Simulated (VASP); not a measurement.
# Si2Hg in VASP: single point with PBEsol

Aim: the single point of Si2Hg with PBEsol.

Program: VASP 6.6.1. These are calculated values, not measurements. Logs are shortened: lines on timing, memory, paths and dates and some standing lists are left out, and cuts for length are marked.

### 1 The cell of the first run

The typed cell holds 3 atoms: a = 3.694 Å, b = 3.694 Å, c = 4.293 Å, α = 90.00°, β = 90.00°, γ = 120.00°.

### 2 Single point, PBEsol

File POSCAR:

```
Si2Hg
1.0
    3.6941820000      0.0000000000      0.0000000000
   -1.8470910000      3.1992560000      0.0000000000
    0.0000000000      0.0000000000      4.2931770000
Si Hg
2 1
Direct
    0.3333000000      0.6667000000      0.5000000000
    0.6666000000      0.3333000000      0.5000000000
    0.0000000000      0.0000000000      0.0000000000
```

File INCAR.step1:

```
PREC = Accurate
ENCUT = 400
EDIFF = 1E-6
ISMEAR = 1
SIGMA = 0.0116
LREAL = F
LASPH = T
NELM = 120
ALGO = Normal
ISIF = 2
LWAVE = F
LCHARG = T
GGA = PS
NBANDS = 17
GGA_COMPAT = F
NEDOS = 2001
LORBIT = 11
```

File KPOINTS.step1:

```
regular mesh
0
Gamma
  8 8 6
```

File INCAR.step2:

```
PREC = Accurate
ENCUT = 400
EDIFF = 1E-6
ISMEAR = -5
SIGMA = 0.0116
LREAL = F
LASPH = T
NELM = 120
ALGO = Normal
ISIF = 2
LWAVE = F
LCHARG = F
GGA = PS
LORBIT = 11
NBANDS = 17
NEDOS = 1001
ICHARG = 11
GGA_COMPAT = F
```

File KPOINTS.step2:

```
regular mesh
0
Gamma
  12 12 9
```

Potentials or basis: VASP PAW PBE potentials, release 64 (Si, Hg).

Run with:

```
cat potpaw_PBE.64/Si/POTCAR potpaw_PBE.64/Hg/POTCAR > POTCAR
cp INCAR.step1 INCAR
cp KPOINTS.step1 KPOINTS
mpirun -np 1 vasp_std > vasp.out
cp INCAR.step2 INCAR
cp KPOINTS.step2 KPOINTS
mpirun -np 1 vasp_std > vasp.out
```

OUTCAR:

```text
PREC = Accurate
   ENCUT = 400
   EDIFF = 1E-6
   ISMEAR = -5
   LREAL = F
   LASPH = T
   NELM = 120
   ISIF = 2
   GGA = PS
   LORBIT = 11
   ICHARG = 11

 ion  position               nearest neighbor table
   1  0.333  0.667  0.500-   2 2.13   2 2.13   2 2.13   3 3.03   3 3.03   3 3.03   3 3.03   3 3.03
                             3 3.03
   2  0.667  0.333  0.500-   1 2.13   1 2.13   1 2.13   3 3.03   3 3.03   3 3.03   3 3.03   3 3.03
                             3 3.03
   3  0.000  0.000  0.000-   2 3.03   2 3.03   1 3.03   1 3.03   2 3.03   2 3.03   1 3.03   1 3.03
                             2 3.03   2 3.03   1 3.03   1 3.03

  LATTYP: Found a hexagonal cell.
 ALAT       =     3.6941820000
 C/A-ratio  =     1.1621455034

  Lattice vectors:

 A1 = (   3.6941820000,   0.0000000000,   0.0000000000)
 A2 = (  -1.8470910000,   3.1992560000,   0.0000000000)
 A3 = (   0.0000000000,   0.0000000000,   4.2931770000)

Analysis of symmetry for initial positions (statically):
=====================================================================
 Subroutine PRICEL returns:
 Original cell was already a primitive cell.

 Routine SETGRP: Setting up the symmetry group for a
 hexagonal supercell.

 Subroutine GETGRP returns: Found  4 space group operations
 (whereof  4 operations were pure point group operations)
 out of a pool of 24 trial point group operations.

The static configuration has the point symmetry C_2v.

Analysis of symmetry for dynamics (positions and initial velocities):
=====================================================================
 Subroutine PRICEL returns:
 Original cell was already a primitive cell.

 Routine SETGRP: Setting up the symmetry group for a
 hexagonal supercell.

 Subroutine GETGRP returns: Found  4 space group operations
 (whereof  4 operations were pure point group operations)
 out of a pool of 24 trial point group operations.

The dynamic configuration has the point symmetry C_2v.

 Subroutine INISYM returns: Found  4 space group operations
 (whereof  4 operations are pure point group operations),
 and found     1 'primitive' translations

----------------------------------------------------------------------------------------

                                     Primitive cell

  volume of cell :      50.7395

  direct lattice vectors                    reciprocal lattice vectors
     3.694182000  0.000000000  0.000000000     0.270695921  0.156286337  0.000000000
    -1.847091000  3.199256000  0.000000000     0.000000000  0.312572673  0.000000000
     0.000000000  0.000000000  4.293177000     0.000000000  0.000000000  0.232927736

  length of vectors
     3.694182000  3.694182469  4.293177000     0.312572713  0.312572673  0.232927736

  position of ions in fractional coordinates (direct lattice)
     0.333300000  0.666700000  0.500000000
     0.666600000  0.333300000  0.500000000
     0.000000000  0.000000000  0.000000000

  ion indices of the primitive-cell ions
   primitive index   ion index
                 1           1
                 2           2
                 3           3

----------------------------------------------------------------------------------------

 KPOINTS: regular mesh

Automatic generation of k-mesh.
 Grid dimensions read from file:
 generate k-points for:   12   12    9

 Generating k-lattice:

  Cartesian coordinates                     Fractional coordinates (reciprocal lattice)
     0.022557993  0.013023861  0.000000000     0.083333333  0.000000000  0.000000000
     0.000000000  0.026047723  0.000000000     0.000000000  0.083333333  0.000000000
     0.000000000  0.000000000  0.025880860     0.000000000  0.000000000  0.111111111

  Length of vectors
     0.026047726  0.026047723  0.025880860

  Shift w.r.t. Gamma in fractional coordinates (k-lattice)
     0.000000000  0.000000000  0.000000000

 TETIRR: Found   3150 inequivalent tetrahedra from     7776

 Subroutine IBZKPT returns following result:
 ===========================================

 Found    215 irreducible k-points:

 Following reciprocal coordinates:
            Coordinates               Weight
  0.000000  0.000000  0.000000      1.000000
  0.083333 -0.000000  0.000000      4.000000
  0.000000  0.083333  0.000000      2.000000
  0.166667 -0.000000  0.000000      4.000000
  0.000000  0.166667  0.000000      2.000000
  0.250000  0.000000  0.000000      4.000000
[... 16 lines left out ...]
 -0.083333  0.416667  0.000000      4.000000
 -0.416667  0.333333  0.000000      4.000000
 [... further k-points ...]
   k-points           NKPTS =    215   k-points in BZ     NKDIM =    215   number of bands    NBANDS=     17
   number of dos      NEDOS =   1001   number of ions     NIONS =      3
   total plane-waves  NPLWV =  16128
   dimension x,y,z NGX =    24 NGY =   24 NGZ =   28
   dimension x,y,z NGXF=    48 NGYF=   48 NGZF=   56
   ions per type =               2   1
   NGX,Y,Z   is equivalent  to a cutoff of  10.80, 10.80, 10.84 a.u.
   NGXF,Y,Z  is equivalent  to a cutoff of  21.60, 21.60, 21.69 a.u.
 SYSTEM =  unknown system
   PREC   = accura    normal or accurate (medium, high low for compatibility)
   ISTART =      0    job   : 0-new  1-cont  2-samecut
   ICHARG =     11    charge: 1-file 2-atom 10-const
   ISPIN  =      1    spin polarized calculation?
   LNONCOLLINEAR =      F non collinear calculations
   LSORBIT =      F    spin-orbit coupling
   LASPH  =      T    aspherical Exc in radial PAW
   ENCUT  =  400.0 eV  29.40 Ry    5.42 a.u.   6.02  6.02  7.00*2*pi/ulx,y,z
   NELM   =    120;   NELMIN=  2; NELMDL=  0     # of ELM steps
   EDIFF  = 0.1E-05   stopping-criterion for ELM
   LREAL  =      F    real-space projection
   EDIFFG = 0.1E-04   stopping-criterion for IOM
   NSW    =      0    number of steps for IOM
   IBRION =     -1    ionic relax: 0-MD 1-quasi-New 2-CG
   NFREE  =      0    steps in history (QN), initial steepest desc. (CG)
   ISIF   =      2    stress and relaxation
   ISYM   =      2    0-nonsym 1-usesym 2-fastsym
   POTIM  = 0.5000    time-step for ionic-motion
   TEBEG  =    0.0;   TEEND  =   0.0 temperature during run
   PSTRESS=    0.0 pullay stress
   NELECT =      20.0000    total number of electrons
   NUPDOWN=      -1.0000    fix difference up-down
   EMIN   =  10.00;   EMAX   =-10.00  energy-range for DOS
   EFERMI =   0.00;   METHOD = LEGACY
   ISMEAR =    -5;   SIGMA  =   0.01  broadening in eV -4-tet -1-fermi 0-gaus
   EFERMI_NEDOS =   21; number of points for ismear=-14 and -15
   IALGO  =     38    algorithm
   IMIX   =      4    mixing-type and parameters
     AMIX     =   0.40;   BMIX     =  1.00
     AMIX_MAG =   1.60;   BMIX_MAG =  1.00
  volume/ion in A,a.u.               =      16.91       114.14
  Fermi-wavevector in a.u.,A,eV,Ry     =   1.200336  2.268306 19.603360  1.440806
  Thomas-Fermi vector in A             =   2.336175
   LORBIT       =     11    0 simple, 1 ext, 2 COOP (PROOUT), +10 PAW based schemes
   GGA     = PS    functional components
   LHFCALC =     F    Hartree Fock is set to
   AEXX    =    0.0000 exact exchange contribution
   IVDW    =     0    specifies the selected vdW correction
   LEPSILON=     F    determine dielectric tensor
   LRPA    =     F    only Hartree local field effects (RPA)
 non-spin polarized calculation
 Fermi weights with tetrahedron method with Bloechl corrections
  energy-cutoff  :      400.00
  volume of cell :       50.74
 maximum number of plane-waves:       939

 number of electron      20.0000008 magnetization

 Free energy of the ion-electron system (eV)
  ---------------------------------------------------
  ext. energy  EPLUGINS =         0.00000000
  ---------------------------------------------------
  free energy    TOTEN  =       -10.08486398 eV

  energy without entropy =      -10.08486398  energy(sigma->0) =      -10.08486398

 E-fermi :   7.2805     XC(G=0): -11.2224

 val. band max:        7.3417960305   @ k =  -0.1667   0.4167   0.2222
 cond. band min:       7.1295659193   @ k =   0.3333   0.3333   0.1111
 fundamental gap:     -0.2122301112
 Fermi energy:         7.2805001829

 k-point     1 :       0.0000    0.0000    0.0000
  band No.  band energies     occupation
      1      -6.4969      2.00000
      2      -0.4758      2.00000
      3      -0.1765      2.00000
      4      -0.1764      2.00000
      5       0.0738      2.00000
      6       0.0739      2.00000
[... 9 lines left out ...]
     16      15.2550      0.00000
     17      15.2564      0.00000

 k-point     2 :       0.0833   -0.0000    0.0000
  band No.  band energies     occupation
      1      -6.3989      2.00000
      2      -0.4452      2.00000
      3      -0.2158      2.00000
      4      -0.1411      2.00000
      5      -0.0096      2.00000
      6       0.0651      2.00000
[... 9 lines left out ...]
     16      15.2088      0.00000
     17      16.2589      0.00000

 k-point     3 :       0.0000    0.0833    0.0000
  band No.  band energies     occupation
      1      -6.3989      2.00000
      2      -0.4452      2.00000
      3      -0.2159      2.00000
      4      -0.1410      2.00000
      5      -0.0096      2.00000
      6       0.0650      2.00000
[... 9 lines left out ...]
     16      15.2098      0.00000
     17      16.2587      0.00000

 k-point     4 :       0.1667   -0.0000    0.0000
  band No.  band energies     occupation
      1      -6.1065      2.00000
      2      -0.3907      2.00000
      3      -0.3200      2.00000
      4      -0.1987      2.00000
      5      -0.0405      2.00000
      6       0.0412      2.00000
[... 9 lines left out ...]
     16      15.0914      0.00000
     17      16.3398      0.00000
[... 343 lines left out ...]
      1      -4.5035      2.00000
      2      -1.5248      2.00000
      3      -0.6103      2.00000
      4      -0.4334      2.00000
      5      -0.0682      2.00000
      6       0.3391      2.00000
[... 9 lines left out ...]
     16      14.5951      0.00000
     17      16.1252      0.00000

 k-point    23 :      -0.0833    0.4167    0.0000
  band No.  band energies     occupation
      1      -4.5034      2.00000
      2      -1.5250      2.00000
      3      -0.6102      2.00000
      4      -0.4334      2.00000
      5      -0.0683      2.00000
      6       0.3392      2.00000
[... 9 lines left out ...]
     16      14.5949      0.00000
     17      16.1472      0.00000

 k-point    24 :      -0.4167    0.3333    0.0000
  band No.  band energies     occupation
      1      -4.5035      2.00000
      2      -1.5247      2.00000
      3      -0.6103      2.00000
      4      -0.4334      2.00000
      5      -0.0682      2.00000
      6       0.3391      2.00000
[... 9 lines left out ...]
     16      14.5949      0.00000
     17      16.1256      0.00000

 [... further k-points ...]
[... 5 lines left out ...]
  --------------------------------------------------------------------------------------
  -------------------------------------------------------------------------------------
  Total       10.0457089     10.0437000      3.7730334      0.0000000      0.0000000      0.0000000
  in kB      317.2087053    317.1452719    119.1393318      0.0000000      0.0000000      0.0000000
  external PRESSURE =     251.1644364 kB  Pullay stress =       0.0000000 kB

 VOLUME and BASIS-vectors are now :
 -----------------------------------------------------------------------------
  energy-cutoff  :      400.00
  volume of cell :       50.74
      direct lattice vectors                 reciprocal lattice vectors
     3.694182000  0.000000000  0.000000000     0.270695921  0.156286337  0.000000000
    -1.847091000  3.199256000  0.000000000     0.000000000  0.312572673  0.000000000
     0.000000000  0.000000000  4.293177000     0.000000000  0.000000000  0.232927736

 POSITION                                       TOTAL-FORCE (eV/Angst)
 -----------------------------------------------------------------------------------
     -0.00018      2.13294      2.14659         0.000087     -0.002043      0.000000
      1.84691      1.06631      2.14659         0.000087      0.002043      0.000000
      0.00000      0.00000      0.00000        -0.000174      0.000000      0.000000
 -----------------------------------------------------------------------------------
    total drift:                                0.000002     -0.000000     -0.000000

  FREE ENERGIE OF THE ION-ELECTRON SYSTEM (eV)
  ---------------------------------------------------
  free  energy   TOTEN  =       -10.0848639753 eV

  energy  without entropy=      -10.0848639753  energy(sigma->0) =      -10.08486398

 total charge

# of ion       s       p       d       tot
------------------------------------------
    1        0.805   0.988   0.000   1.793
    2        0.805   0.988   0.000   1.793
    3        0.932   0.336   9.294  10.562
--------------------------------------------------
tot          2.542   2.312   9.294  14.148
```

It took 89 s on 1 thread of Intel Xeon (Emerald Rapids), shared host; peak memory 0.23 GiB.

Results:

```
Valence electrons inside the program's atomic spheres : Si 1.79; Hg 10.56
```

Caveat: the PAW data sets were made with another functional, which shifts forces and pressure a little; spin-orbit coupling is left out, which moves the levels of the heavy elements.
